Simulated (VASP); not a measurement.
**Al: single point with PBEsol**

Al:

```
Al
1.0
    -3.32655    2.91526    1.37965
     2.91526   -3.32655    1.37965
     2.41111    2.41111   -2.13292
Al
2
Direct
  0.98966 0.01034 0.00000
  0.76034 0.23966 0.50000
```

| Item | Value |
| --- | --- |
| Program | VASP 6.6.1 |
| Task | single point |
| Functional | PBEsol |
| Potentials or basis | VASP PAW PBE potentials, release 64 (Al) |
| Cutoff | 500 eV |
| k mesh | 18 × 18 × 12 |
| Occupations | fermi-dirac, width 0.1 eV |
| Spin | no spin polarisation |
| Dipole correction | no |
| Further INCAR settings | ALGO = Normal; EDIFF = 1e-06; NBANDS = 10 |

The pressure is -2.7 GPa. The largest force is 0.011 eV/Å. The band gap on the k mesh is zero (bands 3 and 4 overlap by 9.23 eV).

Forces in eV/Å, atoms in the order of the input:
```
Al   0.008 -0.008  0.000
Al  -0.008  0.008  0.000
```

Stress tensor (GPa, compression positive):
```
-2.73  0.15  0.01
 0.15 -2.73  0.01
 0.01  0.01 -2.71
```

Levels at points of the mesh, in eV from the Fermi level:
| k point | band 1 | band 2 | band 3 | band 4 | band 5 | band 6 |
| --- | --- | --- | --- | --- | --- | --- |
| (0.00, 0.00, 0.00) | -10.54 | -3.40 | -2.69 | 5.69 | 6.10 | 7.82 |
| (0.50, 0.00, 0.00) | -2.02 | -1.88 | -0.79 | -0.62 | 1.60 | 1.72 |
| (0.50, 0.50, 0.00) | -9.08 | -8.14 | 5.37 | 5.67 | 6.71 | 6.82 |
| (0.00, 0.00, 0.50) | -6.20 | -6.20 | 0.68 | 0.68 | 1.52 | 1.52 |
| (0.50, 0.00, 0.50) | -5.84 | -5.28 | -2.34 | -1.08 | 4.98 | 5.73 |
| (0.50, 0.50, 0.50) | -4.80 | -4.80 | -3.86 | -3.86 | 9.13 | 9.13 |

Wall time 120 s on 1 thread of Intel(R) Xeon(R) Platinum 8559C (Emerald Rapids), with other jobs on the host, peak memory 0.41 GiB.

Caveat: the PAW data sets were made with another functional, which shifts forces and pressure a little.
